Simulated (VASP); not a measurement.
# Ga (Fd-3m) in VASP: single point with revPBE

Aim: the single point of Ga with revPBE.

Everything below comes from runs of VASP 6.6.1. Logs are shortened: lines on timing, memory, paths and dates and some standing lists are left out, and cuts for length are marked.

**1. The cell of the first run**

Symmetry: Fd-3m, No. 227, cubic system. The conventional cell has a = 4.666 Å, b = 4.666 Å, c = 4.666 Å, α = 90.00°, β = 90.00°, γ = 90.00°. Within 2.7 Å of Ga (site symmetry -43m) lie 4 Ga at 2.02 Å.

This isn't the form of Ga at room conditions, which is orthorhombic.

**2. Single point, revPBE**

INCAR reads:

```
SYSTEM = Ga
  PREC = Accurate
  ENCUT = 500
  EDIFF = 1E-6
  ISMEAR = -1
  SIGMA = 0.05
  LREAL = .False.
  LASPH = .True.
  NELM = 120
  ALGO = Normal
  ISIF = 2
  LWAVE = .False.
  LCHARG = .False.
  GGA = RE
  NBANDS = 20
  GGA_COMPAT = .False.
```

KPOINTS reads:

```
regular mesh
0
Gamma
  11 11 11
  0 0 0
```

POSCAR reads:

```
Ga
1.0
    0.0000000000      2.3331712524      2.3331712524
    2.3331712524      0.0000000000      2.3331712524
    2.3331712524      2.3331712524      0.0000000000
Ga
2
Direct
   -0.1250000000     -0.1250000000     -0.1250000000
    0.1250000000      0.1250000000      0.1250000000
```

Potentials or basis: VASP PAW PBE potentials, release 64 (Ga_d).

Launch:

```console
$ cat potpaw_PBE.64/Ga_d/POTCAR > POTCAR
$ mpirun -np 1 vasp_std > vasp.out
```

OUTCAR:

```text
SYSTEM = Ga
   PREC = Accurate
   ENCUT = 500
   EDIFF = 1E-6
   ISMEAR = -1
   LREAL = .False.
   LASPH = .True.
   NELM = 120
   ISIF = 2
   GGA = RE

 ion  position               nearest neighbor table
   1  0.875  0.875  0.875-   2 2.02   2 2.02   2 2.02   2 2.02
   2  0.125  0.125  0.125-   1 2.02   1 2.02   1 2.02   1 2.02

  LATTYP: Found a face centered cubic cell.
 ALAT       =     4.6663425048

  Lattice vectors:

 A1 = (   0.0000000000,   2.3331712524,   2.3331712524)
 A2 = (   2.3331712524,   0.0000000000,   2.3331712524)
 A3 = (   2.3331712524,   2.3331712524,   0.0000000000)

Analysis of symmetry for initial positions (statically):
=====================================================================
 Subroutine PRICEL returns:
 Original cell was already a primitive cell.

 Routine SETGRP: Setting up the symmetry group for a
 face centered cubic supercell.

 Subroutine GETGRP returns: Found 48 space group operations
 (whereof 12 operations were pure point group operations)
 out of a pool of 48 trial point group operations.

The static configuration has the point symmetry D_3d.
 The point group associated with its full space group is O_h .

Analysis of symmetry for dynamics (positions and initial velocities):
=====================================================================
 Subroutine PRICEL returns:
 Original cell was already a primitive cell.

 Routine SETGRP: Setting up the symmetry group for a
 face centered cubic supercell.

 Subroutine GETGRP returns: Found 48 space group operations
 (whereof 12 operations were pure point group operations)
 out of a pool of 48 trial point group operations.

The dynamic configuration has the point symmetry D_3d.
 The point group associated with its full space group is O_h .

 Subroutine INISYM returns: Found 48 space group operations
 (whereof 12 operations are pure point group operations),
 and found     1 'primitive' translations

----------------------------------------------------------------------------------------

                                     Primitive cell

  volume of cell :      25.4021

  direct lattice vectors                    reciprocal lattice vectors
     0.000000000  2.333171252  2.333171252    -0.214300600  0.214300600  0.214300600
     2.333171252  0.000000000  2.333171252     0.214300600 -0.214300600  0.214300600
     2.333171252  2.333171252  0.000000000     0.214300600  0.214300600 -0.214300600

  length of vectors
     3.299602428  3.299602428  3.299602428     0.371179528  0.371179528  0.371179528

  position of ions in fractional coordinates (direct lattice)
     0.875000000  0.875000000  0.875000000
     0.125000000  0.125000000  0.125000000

  ion indices of the primitive-cell ions
   primitive index   ion index
                 1           1
                 2           2

----------------------------------------------------------------------------------------

 KPOINTS: regular mesh

Automatic generation of k-mesh.
 Grid dimensions read from file:
 generate k-points for:   11   11   11

 Generating k-lattice:

  Cartesian coordinates                     Fractional coordinates (reciprocal lattice)
    -0.019481873  0.019481873  0.019481873     0.090909091  0.000000000  0.000000000
     0.019481873 -0.019481873  0.019481873     0.000000000  0.090909091  0.000000000
     0.019481873  0.019481873 -0.019481873     0.000000000  0.000000000  0.090909091

  Length of vectors
     0.033743593  0.033743593  0.033743593

  Shift w.r.t. Gamma in fractional coordinates (k-lattice)
     0.000000000  0.000000000  0.000000000

 Subroutine IBZKPT returns following result:
 ===========================================

 Found     56 irreducible k-points:

 Following reciprocal coordinates:
            Coordinates               Weight
  0.000000  0.000000  0.000000      1.000000
  0.090909  0.000000  0.000000      8.000000
  0.181818  0.000000  0.000000      8.000000
  0.272727  0.000000  0.000000      8.000000
  0.363636  0.000000  0.000000      8.000000
  0.454545  0.000000  0.000000      8.000000
[... 16 lines left out ...]
 -0.272727  0.181818  0.000000     24.000000
 -0.181818  0.181818  0.000000     12.000000
 [... further k-points ...]
   k-points           NKPTS =     56   k-points in BZ     NKDIM =     56   number of bands    NBANDS=     20
   number of dos      NEDOS =    301   number of ions     NIONS =      2
   total plane-waves  NPLWV =  13824
   dimension x,y,z NGX =    24 NGY =   24 NGZ =   24
   dimension x,y,z NGXF=    48 NGYF=   48 NGZF=   48
   ions per type =               2
   NGX,Y,Z   is equivalent  to a cutoff of  12.09, 12.09, 12.09 a.u.
   NGXF,Y,Z  is equivalent  to a cutoff of  24.18, 24.18, 24.18 a.u.
 SYSTEM =  Ga
   PREC   = accura    normal or accurate (medium, high low for compatibility)
   ISTART =      0    job   : 0-new  1-cont  2-samecut
   ICHARG =      2    charge: 1-file 2-atom 10-const
   ISPIN  =      1    spin polarized calculation?
   LNONCOLLINEAR =      F non collinear calculations
   LSORBIT =      F    spin-orbit coupling
   LASPH  =      T    aspherical Exc in radial PAW
   ENCUT  =  500.0 eV  36.75 Ry    6.06 a.u.   6.02  6.02  6.02*2*pi/ulx,y,z
   NELM   =    120;   NELMIN=  2; NELMDL= -5     # of ELM steps
   EDIFF  = 0.1E-05   stopping-criterion for ELM
   LREAL  =      F    real-space projection
   EDIFFG = 0.1E-04   stopping-criterion for IOM
   NSW    =      0    number of steps for IOM
   IBRION =     -1    ionic relax: 0-MD 1-quasi-New 2-CG
   NFREE  =      0    steps in history (QN), initial steepest desc. (CG)
   ISIF   =      2    stress and relaxation
   ISYM   =      2    0-nonsym 1-usesym 2-fastsym
   POTIM  = 0.5000    time-step for ionic-motion
   TEBEG  =    0.0;   TEEND  =   0.0 temperature during run
   PSTRESS=    0.0 pullay stress
   NELECT =      26.0000    total number of electrons
   NUPDOWN=      -1.0000    fix difference up-down
   EMIN   =  10.00;   EMAX   =-10.00  energy-range for DOS
   EFERMI =   0.00;   METHOD = LEGACY
   ISMEAR =    -1;   SIGMA  =   0.05  broadening in eV -4-tet -1-fermi 0-gaus
   EFERMI_NEDOS =   21; number of points for ismear=-14 and -15
   IALGO  =     38    algorithm
   IMIX   =      4    mixing-type and parameters
     AMIX     =   0.40;   BMIX     =  1.00
     AMIX_MAG =   1.60;   BMIX_MAG =  1.00
  volume/ion in A,a.u.               =      12.70        85.71
  Fermi-wavevector in a.u.,A,eV,Ry     =   1.649843  3.117752 37.034820  2.721983
  Thomas-Fermi vector in A             =   2.738894
   LORBIT       =      0    0 simple, 1 ext, 2 COOP (PROOUT), +10 PAW based schemes
   GGA     = RE    functional components
   LHFCALC =     F    Hartree Fock is set to
   AEXX    =    0.0000 exact exchange contribution
   IVDW    =     0    specifies the selected vdW correction
   LEPSILON=     F    determine dielectric tensor
   LRPA    =     F    only Hartree local field effects (RPA)
 non-spin polarized calculation
  energy-cutoff  :      500.00
  volume of cell :       25.40
 maximum number of plane-waves:       656
   NGX = 13   NGY = 13   NGZ = 13

 number of electron      26.0000030 magnetization

 Free energy of the ion-electron system (eV)
  ---------------------------------------------------
  ext. energy  EPLUGINS =         0.00000000
  ---------------------------------------------------
  free energy    TOTEN  =         0.92247201 eV

  energy without entropy =        0.93285373  energy(sigma->0) =        0.92766287

 E-fermi :   9.1590     XC(G=0): -12.7672

 val. band max:        9.1200141283   @ k =   0.3636   0.2727   0.0000
 cond. band min:       9.2045011061   @ k =  -0.3636   0.2727   0.0909
 fundamental gap:      0.0844869778
 Fermi energy:         9.1590075107

 k-point     1 :       0.0000    0.0000    0.0000
  band No.  band energies     occupation
      1      -7.3868      2.00000
      2      -7.3868      2.00000
      3      -7.3868      2.00000
      4      -7.3073      2.00000
      5      -7.3073      2.00000
      6      -6.1060      2.00000
[... 12 lines left out ...]
     19      20.8496      0.00000
     20      24.2229      0.00000

 k-point     2 :       0.0909    0.0000    0.0000
  band No.  band energies     occupation
      1      -7.4390      2.00000
      2      -7.4390      2.00000
      3      -7.3810      2.00000
      4      -7.2377      2.00000
      5      -7.2377      2.00000
      6      -6.1396      2.00000
[... 12 lines left out ...]
     19      21.8046      0.00000
     20      22.8274      0.00000

 k-point     3 :       0.1818    0.0000    0.0000
  band No.  band energies     occupation
      1      -7.4870      2.00000
      2      -7.4870      2.00000
      3      -7.3670      2.00000
      4      -7.1483      2.00000
      5      -7.1483      2.00000
      6      -6.2184      2.00000
[... 12 lines left out ...]
     19      21.9899      0.00000
     20      21.9899      0.00000

 k-point     4 :       0.2727    0.0000    0.0000
  band No.  band energies     occupation
      1      -7.5016      2.00000
      2      -7.5016      2.00000
      3      -7.3499      2.00000
      4      -7.0940      2.00000
      5      -7.0940      2.00000
      6      -6.3128      2.00000
[... 12 lines left out ...]
     19      22.8288      0.00000
     20      22.8288      0.00000

 k-point     5 :       0.3636    0.0000    0.0000
  band No.  band energies     occupation
      1      -7.4887      2.00000
      2      -7.4887      2.00000
      3      -7.3329      2.00000
      4      -7.0872      2.00000
      5      -7.0872      2.00000
      6      -6.3985      2.00000
[... 12 lines left out ...]
     19      24.8140      0.00000
     20      24.8140      0.00000

 k-point     6 :       0.4545    0.0000    0.0000
  band No.  band energies     occupation
      1      -7.4691      2.00000
      2      -7.4691      2.00000
      3      -7.3213      2.00000
      4      -7.1028      2.00000
      5      -7.1028      2.00000
      6      -6.4507      2.00000
[... 12 lines left out ...]
     19      27.1805      0.00000
     20      27.1805      0.00000

 k-point     7 :       0.0909    0.0909    0.0000
  band No.  band energies     occupation
      1      -7.4828      2.00000
      2      -7.3930      2.00000
      3      -7.3930      2.00000
      4      -7.2720      2.00000
      5      -7.1768      2.00000
      6      -6.2277      2.00000
[... 12 lines left out ...]
     19      22.0403      0.00000
     20      22.7653      0.00000
[... 277 lines left out ...]
 k-point    20 :       0.4545    0.1818    0.0000
  band No.  band energies     occupation
      1      -7.6172      2.00000
      2      -7.4667      2.00000
      3      -7.3261      2.00000
      4      -6.9779      2.00000
      5      -6.8667      2.00000
      6      -6.6128      2.00000
[... 12 lines left out ...]
     19      23.8608      0.00000
     20      28.7111      0.00000

 k-point    21 :      -0.4545    0.1818    0.0000
  band No.  band energies     occupation
      1      -7.6147      2.00000
      2      -7.5030      2.00000
      3      -7.2632      2.00000
      4      -6.9360      2.00000
      5      -6.9229      2.00000
      6      -6.5759      2.00000
[... 12 lines left out ...]
     19      24.0585      0.00000
     20      26.7036      0.00000

 k-point    22 :      -0.3636    0.1818    0.0000
  band No.  band energies     occupation
      1      -7.5920      2.00000
      2      -7.5458      2.00000
      3      -7.2127      2.00000
      4      -7.0382      2.00000
      5      -6.8740      2.00000
      6      -6.5183      2.00000
[... 12 lines left out ...]
     19      23.9812      0.00000
     20      25.3508      0.00000

 k-point    23 :      -0.2727    0.1818    0.0000
  band No.  band energies     occupation
      1      -7.5774      2.00000
      2      -7.5468      2.00000
      3      -7.2221      2.00000
      4      -7.1137      2.00000
      5      -6.8708      2.00000
      6      -6.4495      2.00000
[... 12 lines left out ...]
     19      22.1208      0.00000
     20      25.4539      0.00000

 k-point    24 :      -0.1818    0.1818    0.0000
  band No.  band energies     occupation
      1      -7.5813      2.00000
      2      -7.4870      2.00000
      3      -7.3078      2.00000
      4      -7.1299      2.00000
      5      -6.9402      2.00000
      6      -6.3799      2.00000
[... 12 lines left out ...]
     19      20.5904      0.00000
     20      25.4567      0.00000

 [... further k-points ...]
[... 5 lines left out ...]
  --------------------------------------------------------------------------------------
  -------------------------------------------------------------------------------------
  Total       20.7580421     20.7580421     20.7580421      0.0000000      0.0000000      0.0000000
  in kB     1309.2636930   1309.2636930   1309.2636930      0.0000000      0.0000000      0.0000000
  external PRESSURE =    1309.2636930 kB  Pullay stress =       0.0000000 kB

 VOLUME and BASIS-vectors are now :
 -----------------------------------------------------------------------------
  energy-cutoff  :      500.00
  volume of cell :       25.40
      direct lattice vectors                 reciprocal lattice vectors
     0.000000000  2.333171252  2.333171252    -0.214300600  0.214300600  0.214300600
     2.333171252  0.000000000  2.333171252     0.214300600 -0.214300600  0.214300600
     2.333171252  2.333171252  0.000000000     0.214300600  0.214300600 -0.214300600

 POSITION                                       TOTAL-FORCE (eV/Angst)
 -----------------------------------------------------------------------------------
      4.08305      4.08305      4.08305        -0.000000     -0.000000     -0.000000
      0.58329      0.58329      0.58329         0.000000      0.000000      0.000000
 -----------------------------------------------------------------------------------
    total drift:                                0.000000      0.000000      0.000000

  FREE ENERGIE OF THE ION-ELECTRON SYSTEM (eV)
  ---------------------------------------------------
  free  energy   TOTEN  =         0.9224720061 eV

  energy  without entropy=        0.9328537319  energy(sigma->0) =        0.92766287
```

Run time: 10 s. Hardware: 1 thread of Intel Xeon 8481C, shared host; peak memory 0.15 GiB.

What came out:

| Property | Result |
| --- | --- |
| Free energy | 0.9225 eV |
| Pressure | 130.9 GPa |
| Band gap on the k mesh | zero (bands 13 and 14 overlap by 8.41 eV) |

Levels at points of the mesh, in eV from the Fermi level:
```
           k point  band 11  band 12  band 13  band 14  band 15  band 16
(0.00, 0.00, 0.00)   -14.22     5.68     5.68     5.68     7.25     7.25
```

Caveat: the cell stands under pressure; the PAW data sets were made with another functional, which shifts forces and pressure a little.

The gap in the log of VASP goes by the Fermi energy; the results here count the filled bands.